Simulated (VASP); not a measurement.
# Ge in VASP: single point with PBEsol

Aim: the single point of Ge with PBEsol.

Program: VASP 6.6.1. These are calculated values, not measurements. Logs are shortened: lines on timing, memory, paths and dates and some standing lists are left out, and cuts for length are marked.

### 1 The cell of the first run

The typed cell holds 2 atoms: a = 4.155 Å, b = 4.155 Å, c = 4.021 Å, α = 121.10°, β = 58.90°, γ = 120.00°.

### 2 Single point, PBEsol

The input, INCAR:

```
ALGO = Normal ; EDIFF = 1E-6
ENCUT = 500 ; GGA = PS
GGA_COMPAT = False ; ISIF = 2
ISMEAR = 0 ; LASPH = True
LCHARG = True ; LELF = True
LREAL = False ; LVHAR = True
LWAVE = False ; NBANDS = 21
NELM = 120 ; PREC = Accurate
SIGMA = 0.1
```

The input, KPOINTS:

```
k-points
0
Gamma
  9 9 11
```

The input, POSCAR:

```
Ge
1.0
    4.1551975206      0.0000000057     -0.0002861977
   -2.0775987554      3.5985066134      0.0002861977
    2.0773822682     -1.1993772117      3.2272072895
Ge
2
Direct
    0.0025097231     -0.0025097231     -0.0074572907
    0.7474902769      0.2525097231      0.7574572907
```

Potentials or basis: VASP PAW PBE potentials, release 64 (Ge_d).

Command:

```sh
> cat potpaw_PBE.64/Ge_d/POTCAR > POTCAR
> mpirun -np 1 vasp_std > vasp.out
```

OUTCAR:

```text
EDIFF = 1E-6
   ENCUT = 500
   GGA = PS
   ISIF = 2
   ISMEAR = 0
   LASPH = True
   LREAL = False
   NELM = 120
   PREC = Accurate

 ion  position               nearest neighbor table
   1  0.003  0.997  0.993-   2 2.47   2 2.52   2 2.52   2 2.52
   2  0.747  0.253  0.757-   1 2.47   1 2.52   1 2.52   1 2.52

  LATTYP: Found a base centered monoclinic cell.
 ALAT       =     6.8865432587
 B/A-ratio  =     0.6033792825
 C/A-ratio  =     0.5839004621
 COS(beta)  =    -0.5444246945

  Lattice vectors:

 A1 = (   0.0002164872,  -2.3991294017,  -3.2274934872)
 A2 = (   2.0778152524,   1.1993772174,  -3.2274934872)
 A3 = (   2.0773822682,  -1.1993772117,   3.2272072895)

Analysis of symmetry for initial positions (statically):
=====================================================================
 Subroutine PRICEL returns:
 Original cell was already a primitive cell.

 Routine SETGRP: Setting up the symmetry group for a
 base centered monoclinic supercell.

 Subroutine GETGRP returns: Found  4 space group operations
 (whereof  2 operations were pure point group operations)
 out of a pool of  4 trial point group operations.

The static configuration has the point symmetry C_1h.
 The point group associated with its full space group is C_2h.

Analysis of symmetry for dynamics (positions and initial velocities):
=====================================================================
 Subroutine PRICEL returns:
 Original cell was already a primitive cell.

 Routine SETGRP: Setting up the symmetry group for a
 base centered monoclinic supercell.

 Subroutine GETGRP returns: Found  4 space group operations
 (whereof  2 operations were pure point group operations)
 out of a pool of  4 trial point group operations.

The dynamic configuration has the point symmetry C_1h.
 The point group associated with its full space group is C_2h.

 Subroutine INISYM returns: Found  4 space group operations
 (whereof  2 operations are pure point group operations),
 and found     1 'primitive' translations

----------------------------------------------------------------------------------------

                                     Primitive cell

  volume of cell :      48.2577

  direct lattice vectors                    reciprocal lattice vectors
     4.155197521  0.000000006 -0.000286198     0.240655333  0.138950634 -0.103271611
    -2.077598755  3.598506613  0.000286198     0.000007113  0.277888949  0.103271611
     2.077382268 -1.199377212  3.227207289     0.000021341 -0.000012321  0.309847121

  length of vectors
     4.155197530  4.155197530  4.021055791     0.296457912  0.296457912  0.309847122

  position of ions in fractional coordinates (direct lattice)
     0.002509723  0.997490277  0.992542709
     0.747490277  0.252509723  0.757457291

  ion indices of the primitive-cell ions
   primitive index   ion index
                 1           1
                 2           2

----------------------------------------------------------------------------------------

 KPOINTS: k-points

Automatic generation of k-mesh.
 Grid dimensions read from file:
 generate k-points for:    9    9   11

 Generating k-lattice:

  Cartesian coordinates                     Fractional coordinates (reciprocal lattice)
     0.026739481  0.015438959 -0.011474623     0.111111111  0.000000000 -0.000000000
     0.000000790  0.030876550  0.011474623    -0.000000000  0.111111111  0.000000000
     0.000001940 -0.000001120  0.028167920    -0.000000000 -0.000000000  0.090909091

  Length of vectors
     0.032939768  0.032939768  0.028167920

  Shift w.r.t. Gamma in fractional coordinates (k-lattice)
     0.000000000  0.000000000  0.000000000

 Subroutine IBZKPT returns following result:
 ===========================================

 Found    250 irreducible k-points:

 Following reciprocal coordinates:
            Coordinates               Weight
  0.000000  0.000000  0.000000      1.000000
  0.111111  0.000000 -0.000000      4.000000
  0.222222  0.000000  0.000000      4.000000
  0.333333  0.000000 -0.000000      4.000000
  0.444444  0.000000  0.000000      4.000000
  0.111111  0.111111  0.000000      2.000000
[... 16 lines left out ...]
 -0.333333  0.333333  0.000000      2.000000
  0.444444  0.444444  0.000000      2.000000
 [... further k-points ...]
   k-points           NKPTS =    250   k-points in BZ     NKDIM =    250   number of bands    NBANDS=     21
   number of dos      NEDOS =    301   number of ions     NIONS =      2
   total plane-waves  NPLWV =  27000
   dimension x,y,z NGX =    30 NGY =   30 NGZ =   30
   dimension x,y,z NGXF=    60 NGYF=   60 NGZF=   60
   ions per type =               2
   NGX,Y,Z   is equivalent  to a cutoff of  12.00, 12.00, 12.40 a.u.
   NGXF,Y,Z  is equivalent  to a cutoff of  24.01, 24.01, 24.81 a.u.
 SYSTEM =  unknown system
   PREC   = accura    normal or accurate (medium, high low for compatibility)
   ISTART =      0    job   : 0-new  1-cont  2-samecut
   ICHARG =      2    charge: 1-file 2-atom 10-const
   ISPIN  =      1    spin polarized calculation?
   LNONCOLLINEAR =      F non collinear calculations
   LSORBIT =      F    spin-orbit coupling
   LASPH  =      T    aspherical Exc in radial PAW
   ENCUT  =  500.0 eV  36.75 Ry    6.06 a.u.   7.58  7.58  7.33*2*pi/ulx,y,z
   NELM   =    120;   NELMIN=  2; NELMDL= -5     # of ELM steps
   EDIFF  = 0.1E-05   stopping-criterion for ELM
   LREAL  =      F    real-space projection
   EDIFFG = 0.1E-04   stopping-criterion for IOM
   NSW    =      0    number of steps for IOM
   IBRION =     -1    ionic relax: 0-MD 1-quasi-New 2-CG
   NFREE  =      0    steps in history (QN), initial steepest desc. (CG)
   ISIF   =      2    stress and relaxation
   ISYM   =      2    0-nonsym 1-usesym 2-fastsym
   POTIM  = 0.5000    time-step for ionic-motion
   TEBEG  =    0.0;   TEEND  =   0.0 temperature during run
   PSTRESS=    0.0 pullay stress
   NELECT =      28.0000    total number of electrons
   NUPDOWN=      -1.0000    fix difference up-down
   EMIN   =  10.00;   EMAX   =-10.00  energy-range for DOS
   EFERMI =   0.00;   METHOD = LEGACY
   ISMEAR =     0;   SIGMA  =   0.10  broadening in eV -4-tet -1-fermi 0-gaus
   EFERMI_NEDOS =   21; number of points for ismear=-14 and -15
   IALGO  =     38    algorithm
   IMIX   =      4    mixing-type and parameters
     AMIX     =   0.40;   BMIX     =  1.00
     AMIX_MAG =   1.60;   BMIX_MAG =  1.00
  volume/ion in A,a.u.               =      24.13       162.83
  Fermi-wavevector in a.u.,A,eV,Ry     =   1.365438  2.580304 25.366989  1.864421
  Thomas-Fermi vector in A             =   2.491666
   LORBIT       =      0    0 simple, 1 ext, 2 COOP (PROOUT), +10 PAW based schemes
   GGA     = PS    functional components
   LHFCALC =     F    Hartree Fock is set to
   AEXX    =    0.0000 exact exchange contribution
   IVDW    =     0    specifies the selected vdW correction
   LEPSILON=     F    determine dielectric tensor
   LRPA    =     F    only Hartree local field effects (RPA)
 non-spin polarized calculation
 Gauss-broadening in eV      SIGMA  =   0.10
  energy-cutoff  :      500.00
  volume of cell :       48.26
 maximum number of plane-waves:      1244
   NGX = 15   NGY = 15   NGZ = 15

 number of electron      27.9999988 magnetization

 Free energy of the ion-electron system (eV)
  ---------------------------------------------------
  ext. energy  EPLUGINS =         0.00000000
  ---------------------------------------------------
  free energy    TOTEN  =        -9.82051377 eV

  energy without entropy =       -9.81980696  energy(sigma->0) =       -9.82016036

 E-fermi :   4.1794     XC(G=0):  -9.8331

 val. band max:        4.1385801886   @ k =   0.0000   0.0000   0.0000
 cond. band min:       4.1990577129   @ k =   0.1111  -0.1111   0.0909
 fundamental gap:      0.0604775243
 Fermi energy:         4.1794081097

 k-point     1 :       0.0000    0.0000    0.0000
  band No.  band energies     occupation
      1     -20.4433      2.00000
      2     -20.4131      2.00000
      3     -20.4131      2.00000
      4     -20.3910      2.00000
      5     -20.3910      2.00000
      6     -20.2241      2.00000
[... 13 lines left out ...]
     20      13.5837      0.00000
     21      13.5859      0.00000

 k-point     2 :       0.1111    0.0000   -0.0000
  band No.  band energies     occupation
      1     -20.4460      2.00000
      2     -20.4208      2.00000
      3     -20.4130      2.00000
      4     -20.3844      2.00000
      5     -20.3829      2.00000
      6     -20.2283      2.00000
[... 13 lines left out ...]
     20      12.7394      0.00000
     21      12.9695      0.00000

 k-point     3 :       0.2222    0.0000    0.0000
  band No.  band energies     occupation
      1     -20.4506      2.00000
      2     -20.4312      2.00000
      3     -20.4116      2.00000
      4     -20.3720      2.00000
      5     -20.3709      2.00000
      6     -20.2336      2.00000
[... 13 lines left out ...]
     20      12.2045      0.00000
     21      12.7329      0.00000

 k-point     4 :       0.3333    0.0000   -0.0000
  band No.  band energies     occupation
      1     -20.4535      2.00000
      2     -20.4380      2.00000
      3     -20.4094      2.00000
      4     -20.3661      2.00000
      5     -20.3585      2.00000
      6     -20.2394      2.00000
[... 13 lines left out ...]
     20      12.6744      0.00000
     21      13.5414      0.00000

 k-point     5 :       0.4444    0.0000    0.0000
  band No.  band energies     occupation
      1     -20.4545      2.00000
      2     -20.4410      2.00000
      3     -20.4080      2.00000
      4     -20.3645      2.00000
      5     -20.3516      2.00000
      6     -20.2457      2.00000
[... 13 lines left out ...]
     20      14.0032      0.00000
     21      15.0251      0.00000

 k-point     6 :       0.1111    0.1111    0.0000
  band No.  band energies     occupation
      1     -20.4513      2.00000
      2     -20.4265      2.00000
      3     -20.4127      2.00000
      4     -20.3784      2.00000
      5     -20.3720      2.00000
      6     -20.2344      2.00000
[... 13 lines left out ...]
     20      12.1370      0.00000
     21      12.6081      0.00000

 k-point     7 :       0.2222    0.1111   -0.0000
  band No.  band energies     occupation
      1     -20.4564      2.00000
      2     -20.4373      2.00000
      3     -20.4056      2.00000
      4     -20.3706      2.00000
      5     -20.3576      2.00000
      6     -20.2443      2.00000
[... 13 lines left out ...]
     20      12.4918      0.00000
     21      13.4899      0.00000
[... 291 lines left out ...]
      1     -20.4670      2.00000
      2     -20.4583      2.00000
      3     -20.3762      2.00000
      4     -20.3238      2.00000
      5     -20.3148      2.00000
      6     -20.2986      2.00000
[... 13 lines left out ...]
     20      13.2615      0.00000
     21      17.0075      0.00000

 k-point    21 :       0.4444    0.3333    0.0000
  band No.  band energies     occupation
      1     -20.4616      2.00000
      2     -20.4581      2.00000
      3     -20.3810      2.00000
      4     -20.3278      2.00000
      5     -20.3144      2.00000
      6     -20.2966      2.00000
[... 13 lines left out ...]
     20      14.7901      0.00000
     21      16.3376      0.00000

 k-point    22 :      -0.4444    0.3333    0.0000
  band No.  band energies     occupation
      1     -20.4564      2.00000
      2     -20.4493      2.00000
      3     -20.3990      2.00000
      4     -20.3335      2.00000
      5     -20.3273      2.00000
      6     -20.2902      2.00000
[... 13 lines left out ...]
     20      15.2876      0.00000
     21      16.3534      0.00000

 k-point    23 :      -0.3333    0.3333    0.0000
  band No.  band energies     occupation
      1     -20.4535      2.00000
      2     -20.4386      2.00000
      3     -20.4166      2.00000
      4     -20.3424      2.00000
      5     -20.3208      2.00000
      6     -20.3015      2.00000
[... 13 lines left out ...]
     20      15.4199      0.00000
     21      15.5189      0.00000

 k-point    24 :       0.4444    0.4444    0.0000
  band No.  band energies     occupation
      1     -20.4589      2.00000
      2     -20.4523      2.00000
      3     -20.3780      2.00000
      4     -20.3618      2.00000
      5     -20.2986      2.00000
      6     -20.2919      2.00000
[... 13 lines left out ...]
     20      15.7387      0.00000
     21      15.8630      0.00000

 [... further k-points ...]

------------------------ aborting loop because EDIFF is reached ----------------------------------------

  FORCE on cell =-STRESS in cart. coord.  units (eV):
  Direction    XX          YY          ZZ          XY          YZ          ZX
  --------------------------------------------------------------------------------------
  -------------------------------------------------------------------------------------
  Total       -1.4170428     -1.4172751     -0.0141700     -0.0002012      0.0002817     -0.0004880
  in kB      -47.0464690    -47.0541822     -0.4704509     -0.0066798      0.0093527     -0.0162015
  external PRESSURE =     -31.5237007 kB  Pullay stress =       0.0000000 kB

 VOLUME and BASIS-vectors are now :
 -----------------------------------------------------------------------------
  energy-cutoff  :      500.00
  volume of cell :       48.26
      direct lattice vectors                 reciprocal lattice vectors
     4.155197521  0.000000006 -0.000286198     0.240655333  0.138950634 -0.103271611
    -2.077598755  3.598506613  0.000286198     0.000007113  0.277888949  0.103271611
     2.077382268 -1.199377212  3.227207289     0.000021341 -0.000012321  0.309847121

 POSITION                                       TOTAL-FORCE (eV/Angst)
 -----------------------------------------------------------------------------------
     -0.00007      2.39904      3.20343         0.000807     -0.000466      0.007995
      4.15488      0.00018      2.44433        -0.000807      0.000466     -0.007995
 -----------------------------------------------------------------------------------
    total drift:                               -0.000000      0.000000     -0.000000

  FREE ENERGIE OF THE ION-ELECTRON SYSTEM (eV)
  ---------------------------------------------------
  free  energy   TOTEN  =        -9.8205137735 eV

  energy  without entropy=       -9.8198069555  energy(sigma->0) =       -9.82016036
```

It took 3.2 min on 1 thread of Intel Xeon 8481C, shared host; peak memory 0.31 GiB.

Results:

* Free energy: -9.8205 eV
* Pressure: -3.2 GPa
* Largest force: 0.008 eV/Å
* Band gap on the k mesh: zero (bands 14 and 15 overlap by 0.47 eV)

Forces on the atoms (eV/Å):
```
Ge   0.001  0.000  0.008
Ge  -0.001  0.000 -0.008
```

Stress tensor (GPa, compression positive):
```
-4.70  0.00  0.00
 0.00 -4.71  0.00
 0.00  0.00 -0.05
```

Levels at points of the mesh, in eV from the Fermi level:
```
           k point  band 12  band 13  band 14  band 15  band 16  band 17
(0.00, 0.00, 0.00)    -0.57    -0.04    -0.04     0.33     2.45     2.45
```

Caveat: the cell stands under tension; semilocal functionals underestimate gaps, and a narrow one can read as zero; the PAW data sets were made with another functional, which shifts forces and pressure a little.

The gap in the log of VASP goes by the Fermi energy; the results here count the filled bands.